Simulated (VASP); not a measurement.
Wanted: the native input for a VASP 6.6.1 run.

```yaml
Task: single point
Functional: PBE
Potentials_or_basis: VASP PAW PBE potentials, release 64 (Hg, Te, P)
Cutoff: 500 eV
k_mesh: 3 × 3 × 3
Occupations: gaussian, width 0.2 eV
Spin: no spin polarisation
Dipole_correction: no
Further_INCAR_settings: ALGO = Normal; EDIFF = 1e-06; NBANDS = 38
```

The structure of Hg3TeP3 lies in POSCAR:

```
Hg3TeP3
1.0
    2.7765605700      1.6030479942      5.8188731612
   -2.7765605700      1.6030479942      5.8188731612
    0.0000000000     -3.2060959834      5.8188731626
Hg Te P
3 1 3
Direct
    0.3242210560      0.3242210560      0.3242210560
    0.6757789440      0.6757789440      0.6757789440
    0.5000000000      0.5000000000      0.5000000000
    0.0000000000      0.0000000000      0.0000000000
    0.0000000000      0.0000000000      0.5000000000
    0.5000000000      0.0000000000      0.0000000000
    0.0000000000      0.5000000000      0.0000000000
```

The cell was generated, and may not be a known phase.

One way to write it, as run:

INCAR

```
ALGO = Normal ; EDIFF = 1E-6
ENCUT = 500 ; GGA = PE
GGA_COMPAT = False ; ISIF = 2
ISMEAR = 0 ; LASPH = True
LCHARG = False ; LREAL = False
LWAVE = False ; NBANDS = 38
NELM = 120 ; PREC = Accurate
SIGMA = 0.2
```

KPOINTS

```
k-points
0
Gamma
  3 3 3
```

Potentials or basis: VASP PAW PBE potentials, release 64 (Hg, Te, P).

Command:

```sh
$ cat potpaw_PBE.64/Hg/POTCAR potpaw_PBE.64/Te/POTCAR potpaw_PBE.64/P/POTCAR > POTCAR
$ mpirun -np 1 vasp_std > vasp.out
```

It gave:

```
Pressure               : 0.0 GPa
Largest force          : 0.029 eV/Å
Band gap on the k mesh : zero (an odd number of electrons rules out a gap without spin polarisation)
```

Caveat: the k points lie up to 0.45 Å⁻¹ apart, too coarse for converged energies and pressures of a metal; spin-orbit coupling is left out, which moves the levels of the heavy elements; an odd number of electrons without spin polarisation forces a metal; a magnetic or distorted state may lie lower.

Run time: 52 s on 1 thread of Intel Xeon 8481C (shared host), peak memory 0.33 GiB.
